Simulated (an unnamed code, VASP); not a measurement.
ZnHgO2 in VASP and in the unnamed code

The input POSCAR:

```
ZnHgO2
1.0
    3.3263897680      0.0000000000      0.0000000000
    0.0000000000      3.3263897680      0.0000000000
    0.0000000000      0.0000000000      5.1930705645
Zn O Hg
1 2 1
Direct
    0.0000000000      0.0000000000      0.0000000000
    0.0000000000      0.5000000000      0.2034319238
    0.5000000000      0.0000000000      0.7965680762
    0.5000000000      0.5000000000      0.5000000000
```

File INCAR.step1:

```
PREC = Accurate ; ENCUT = 520
ISMEAR = -1 ; SIGMA = 0.02
LREAL = False ; LASPH = True
NELM = 80 ; NBANDS = 26
GGA = PE ; ALGO = Normal
EDIFF = 1E-4 ; LWAVE = True
LCHARG = False
```

Contents of INCAR.step2:

```
PREC = Accurate ; ENCUT = 520
EDIFF = 1E-6 ; ISMEAR = -1
SIGMA = 0.02 ; LREAL = False
LASPH = True ; NELM = 80
ALGO = Normal ; ISIF = 2
LWAVE = False ; LCHARG = True
METAGGA = R2SCAN ; LMIXTAU = True
LELF = True ; LVHAR = True
NBANDS = 26 ; ISTART = 1
```

KPOINTS

```
regular mesh
0
Gamma
  6 6 4
```

Input for the unnamed code:

```yaml
crystal:
  lattice:
    - [3.326389768, 0.0, 0.0]
    - [0.0, 3.326389768, 0.0]
    - [0.0, 0.0, 5.1930705645]
  atoms:
    - { symbol: Zn, position: [0.0, 0.0, 0.0] }
    - { symbol: O, position: [0.0, 0.5, 0.2034319238] }
    - { symbol: Hg, position: [0.5, 0.5, 0.5] }
    - { symbol: O, position: [0.5, 0.0, 0.7965680762] }
kpoints:
  mp_grid: { grid: [6, 6, 4] }
hamiltonian:
  xc: r2scan
scf:
  occupations: { method: fermi_dirac, width: 0.02 }
  n_extra_bands: 5
output:
  forces: true
  stress: true
  eigenvalues: true
```

Alike in both runs: task single point; functional r2SCAN; k mesh 6 × 6 × 4; occupations fermi-dirac, width 0.02 eV; no spin polarisation.

```csv
,VASP,unnamed code
version,VASP 6.6.1,unnamed code
potentials or method,"VASP PAW PBE potentials, release 64 (Zn, O, Hg)","plane waves, PAW"
plane-wave cutoff (eV),520,500
valence electrons in the cell,36,44
```

|  | VASP | unnamed code | unnamed code less VASP |
| --- | --- | --- | --- |
| pressure (GPa) | 1.3 | 0.0 | -1.32 |
| rms of the force components (eV/Å) | 0.026 | 0.000 | -0.0260 |

VASP's potentials were made for PBE, not for r2SCAN. VASP's potentials hold 36 valence electrons a cell and the unnamed code's 44, so a difference there can come from the potentials and not from the codes.

Neither program's run includes spin-orbit coupling.

Time and hardware:

- unnamed code: 7.1 s of wall time on 2 threads of an Arm Neoverse V1, started by `dft run input.yaml --threads 2 --pin off --max-ram 2764MiB --backend cpu --events-out ev --progress --plain --runs-dir out`.

Each run was timed once on a host shared with other jobs, which can slow it. A time includes anything else that the run computed. The unnamed code was a development build. These times show the scale of the cost.
